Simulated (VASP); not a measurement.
# Ta3Cu in VASP: settings compared, part 2 of 2

VASP 6.6.1. The steps go on from the part before.

### 4 Single point, r2SCAN

This run uses another cell than the first one, of 14.75 Å³/atom.

Input file POSCAR:

```
Ta3Cu
1.0
   -1.9196219323      1.9196219323      4.0019394900
    1.9196219323     -1.9196219323      4.0019394900
    1.9196219323      1.9196219323     -4.0019394900
Ta Cu
3 1
Direct
    0.5000000000      0.5000000000      0.0000000000
    0.2500000000      0.7500000000      0.5000000000
    0.7500000000      0.2500000000      0.5000000000
    0.0000000000      0.0000000000      0.0000000000
```

Input file INCAR.step1:

```
  PREC = Accurate
  ENCUT = 520
  ISMEAR = -1
  SIGMA = 0.05
  LREAL = F
  LASPH = T
  NELM = 100
  NBANDS = 30
  GGA = PE
  ALGO = Normal
  EDIFF = 1E-4
  LWAVE = T
  LCHARG = F
```

Input file INCAR.step2:

```
  PREC = Accurate
  ENCUT = 520
  EDIFF = 1E-6
  ISMEAR = -1
  SIGMA = 0.05
  LREAL = F
  LASPH = T
  NELM = 100
  ALGO = Normal
  ISIF = 2
  LWAVE = F
  LCHARG = F
  METAGGA = R2SCAN
  LMIXTAU = T
  NBANDS = 30
  ISTART = 1
```

Input file KPOINTS:

```
regular mesh
0
Gamma
  9 9 9
```

Potentials or basis: VASP PAW PBE potentials, release 64 (Ta_pv, Cu).

Run with:

```sh
> cat potpaw_PBE.64/Ta_pv/POTCAR potpaw_PBE.64/Cu/POTCAR > POTCAR
> cp INCAR.step1 INCAR
> mpirun -np 1 vasp_std > vasp.out
> cp INCAR.step2 INCAR
> mpirun -np 1 vasp_std > vasp.out
```

OUTCAR:

```text
PREC = Accurate
   ENCUT = 520
   EDIFF = 1E-6
   ISMEAR = -1
   LREAL = F
   LASPH = T
   NELM = 100
   ISIF = 2
   METAGGA = R2SCAN
   ISTART = 1

 ion  position               nearest neighbor table
   1  0.500  0.500  0.000-   4 2.71   4 2.71   4 2.71   4 2.71   3 2.77   2 2.77   3 2.77   3 2.77
                             2 2.77   2 2.77   3 2.77   2 2.77
   2  0.250  0.750  0.500-   3 2.71   3 2.71   3 2.71   3 2.71   4 2.77   1 2.77   4 2.77   1 2.77
                             4 2.77   4 2.77   1 2.77   1 2.77
   3  0.750  0.250  0.500-   2 2.71   2 2.71   2 2.71   2 2.71   4 2.77   1 2.77   4 2.77   4 2.77
                             1 2.77   1 2.77   4 2.77   1 2.77
   4  0.000  0.000  0.000-   1 2.71   1 2.71   1 2.71   1 2.71   3 2.77   2 2.77   3 2.77   2 2.77
                             3 2.77   3 2.77   2 2.77   2 2.77

  LATTYP: Found a body centered tetragonal cell.
 ALAT       =     3.8392438646
 C/A-ratio  =     2.0847539938

  Lattice vectors:

 A1 = (  -1.9196219323,   1.9196219323,   4.0019394900)
 A2 = (   1.9196219323,  -1.9196219323,   4.0019394900)
 A3 = (   1.9196219323,   1.9196219323,  -4.0019394900)

[... 176 lines left out ...]

 E-fermi :   7.1894     XC(G=0): -14.4446

 val. band max:        7.1891633427   @ k =  -0.2222   0.3333   0.1111
 cond. band min:       7.1942750059   @ k =   0.2222   0.1111   0.1111
 fundamental gap:      0.0051116632
 Fermi energy:         7.1894041842

 k-point     1 :       0.0000    0.0000    0.0000
  band No.  band energies     occupation
      1     -28.7113      2.00000
      2     -28.4796      2.00000
      3     -28.4796      2.00000
      4     -28.0392      2.00000
      5     -28.0392      2.00000
      6     -27.8345      2.00000
[... 781 lines left out ...]
     29      12.0222      0.00000
     30      12.1965      0.00000

 [... further k-points ...]

------------------------ aborting loop because EDIFF is reached ----------------------------------------

  FORCE on cell =-STRESS in cart. coord.  units (eV):
  Direction    XX          YY          ZZ          XY          YZ          ZX
  --------------------------------------------------------------------------------------
  -------------------------------------------------------------------------------------
  Total       11.4634739     11.4634739     11.3787685      0.0000000     -0.0000000     -0.0000000
  in kB      311.3615018    311.3615018    309.0608017      0.0000000     -0.0000000     -0.0000000
  external PRESSURE =     310.5946018 kB  Pullay stress =       0.0000000 kB

 VOLUME and BASIS-vectors are now :
 -----------------------------------------------------------------------------
  energy-cutoff  :      520.00
  volume of cell :       58.99
      direct lattice vectors                 reciprocal lattice vectors
    -1.919621932  1.919621932  4.001939490     0.000000000  0.260467955  0.124939420
     1.919621932 -1.919621932  4.001939490     0.260467955  0.000000000  0.124939420
     1.919621932  1.919621932 -4.001939490     0.260467955  0.260467955  0.000000000

 POSITION                                       TOTAL-FORCE (eV/Angst)
 -----------------------------------------------------------------------------------
      0.00000      0.00000      4.00194        -0.000000      0.000000      0.000000
      1.91962      0.00000      2.00097        -0.000000     -0.000000      0.000000
      0.00000      1.91962      2.00097         0.000000     -0.000000     -0.000000
      0.00000      0.00000      0.00000        -0.000000      0.000000      0.000000
 -----------------------------------------------------------------------------------
    total drift:                               -0.000000      0.000000      0.000000

  FREE ENERGIE OF THE ION-ELECTRON SYSTEM (eV)
  ---------------------------------------------------
  free  energy   TOTEN  =      -155.1976397679 eV

  energy  without entropy=     -155.1686193488  energy(sigma->0) =     -155.18312956
```

OSZICAR.step1:

```text
N       E                     dE             d eps       ncg     rms          rms(c)
DAV:   1     0.415253729792E+03    0.41525E+03   -0.23513E+04  4700   0.183E+03
DAV:   2    -0.167042655639E+02   -0.43196E+03   -0.41899E+03  4710   0.474E+02
DAV:   3    -0.410530820051E+02   -0.24349E+02   -0.22552E+02  5662   0.108E+02
DAV:   4    -0.420418140106E+02   -0.98873E+00   -0.97755E+00  5614   0.202E+01
[... 10 lines left out ...]
DAV:  15    -0.376611151196E+02    0.12924E-01   -0.20246E-02  5346   0.361E+00    0.252E-01
DAV:  16    -0.376616696631E+02   -0.55454E-03   -0.40878E-03  4598   0.412E-01    0.281E-01
DAV:  17    -0.376612380000E+02    0.43166E-03   -0.13755E-04  3066   0.290E-01    0.226E-01
DAV:  18    -0.376604369146E+02    0.80109E-03   -0.16746E-03  5738   0.955E-01    0.508E-02
DAV:  19    -0.376604138480E+02    0.23067E-04   -0.38396E-04  4456   0.315E-01
   1 F= -.37660414E+02 E0= -.37644174E+02  d E =-.324805E-01
```

It took 5.2 min on 1 thread of Intel Xeon 6975P-C (Granite Rapids), shared host; peak memory 0.29 GiB.

Results:

* Free energy: -155.1976 eV
* Pressure: 31.1 GPa
* Band gap on the k mesh: zero (bands 22 and 23 overlap by 1.76 eV)

Stress tensor (GPa, compression positive):
```
31.14  0.00  0.00
 0.00 31.14  0.00
 0.00  0.00 30.91
```

Caveat: the cell stands under pressure; the PAW data sets were made with another functional, which shifts forces and pressure a little; spin-orbit coupling is left out, which moves the levels of the heavy elements.

### 5 Summary

```tsv
level	cell	gap on the mesh (eV)	pressure (GPa)
PBEsol	a = 5.109 Å, angles 133.4, 133.4, 68.0°, 4 atoms, atomic positions A	none	-9.0
PBEsol	a = 5.076 Å, angles 133.4, 133.4, 68.0°, 4 atoms, atomic positions B	none	-5.8
r2SCAN	a = 4.836 Å, angles 133.2, 133.2, 68.3°, 4 atoms, atomic positions A	none	31.1
```

Alike in all rows: task single point; potentials or basis VASP PAW PBE potentials, release 64 (Ta_pv, Cu); no spin polarisation; k mesh 9 × 9 × 9; cutoff (eV) 520; smearing fermi-dirac 0.05 eV.

Caveats: the PAW data sets were made with another functional, which shifts forces and pressure a little; spin-orbit coupling is left out, which moves the levels of the heavy elements; the cell stands under tension (at least some runs); the cell stands under pressure (at least some runs).

Total energies depend on the potentials used, so only differences within one code and one set of settings carry meaning.
